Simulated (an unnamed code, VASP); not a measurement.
## BiO5 in VASP and in the unnamed code

INCAR

```
SYSTEM = BiO5
PREC = Accurate ; ENCUT = 600
EDIFF = 1E-7 ; ISMEAR = 0
SIGMA = 0.2 ; LREAL = .False.
LASPH = .True. ; NELM = 120
ALGO = Normal ; ISIF = 3
LWAVE = .False. ; LCHARG = .False.
GGA = PE ; IBRION = 2
NSW = 36 ; EDIFFG = -0.08
GGA_COMPAT = .False. ; NELMIN = 4
```

KPOINTS

```
Automatic mesh
0
Gamma
  4 4 4
  0 0 0
```

The input POSCAR:

```
BiO5
1.0
    0.0000000000      3.3733750100      3.3733750100
    3.3733750100      0.0000000000      3.3733750100
    3.3733750100      3.3733750100      0.0000000000
Bi O
1 5
Direct
    0.0000000000      0.0000000000      0.0000000000
    0.3750000000      0.3750000000      0.8750000000
    0.3750000000      0.8750000000      0.3750000000
    0.8750000000      0.3750000000      0.3750000000
    0.3750000000      0.3750000000      0.3750000000
    0.7500000000      0.7500000000      0.7500000000
```

Input for the unnamed code:

```yaml
crystal:
  lattice:
    - [0.0, 3.37337501, 3.37337501]
    - [3.37337501, 0.0, 3.37337501]
    - [3.37337501, 3.37337501, 0.0]
  atoms:
    - { symbol: Bi, position: [0.0, 0.0, 0.0] }
    - { symbol: O, position: [0.375, 0.375, 0.875] }
    - { symbol: O, position: [0.375, 0.875, 0.375] }
    - { symbol: O, position: [0.875, 0.375, 0.375] }
    - { symbol: O, position: [0.375, 0.375, 0.375] }
    - { symbol: O, position: [0.75, 0.75, 0.75] }
basis:
  ecutwfc: 420
kpoints:
  mp_grid: { grid: [4, 4, 4] }
hamiltonian:
  xc: pbe
scf:
  occupations: { method: gaussian, width: 0.2 }
  lower_state_search: "off"
output:
  forces: true
  stress: true
  eigenvalues: true
relax:
  adjacent_minimum: "off"
  f_tol: 0.08
  max_steps: 16
  cell: { stress_tol: 0.8 }
```

Change from the starting cell: species swapped into the Be5Au type (F-43m, No. 216).

Alike in both runs: task relaxation of cell and atoms; functional PBE; k mesh 4 × 4 × 4; occupations gaussian, width 0.2 eV; no spin polarisation.

|  | VASP | unnamed code |
| --- | --- | --- |
| version | VASP 6.6.1 | unnamed code |
| potentials or method | VASP PAW PBE potentials, release 64 (Bi_d, O), cutoff 600 eV | scalar-relativistic, plane waves, PAW |
| valence electrons in the cell | 45 | 45 |

```csv
,VASP,unnamed code,unnamed code less VASP
"gap on the k mesh at the Fermi level, each at its own relaxed structure (eV)",none,none,-
relaxed volume (Å³/atom),10.56,10.58,+0.024
relaxed cell length with the largest relative difference (Å),4.474,4.478,+0.0034
```

A gap of «none» marks a metal or a gap that the smearing closes.

The k mesh is coarse, so the values compare programs but aren't converged. Neither program's run includes spin-orbit coupling. Noted on VASP's run: the volume moved by over 15 %.

How long it took:

|  | VASP | unnamed code |
| --- | --- | --- |
| wall time | not given | 20 s |
| run on | 1 core | 1 thread |
| processor | Intel Xeon 6975P-C (Granite Rapids) | AMD EPYC 7R43 (Zen 3) |
| launch command | `mpirun -np 1 vasp_std > vasp.out` | `dft run input.yaml --threads 1 --pin off --max-ram 2560MiB --backend cpu --events-out ev --progress --plain --runs-dir out` |

Each time is that of a single run on a shared host, so it is rough. The unnamed code's time covers its whole relaxation, of 7 steps. The unnamed code was a development build.
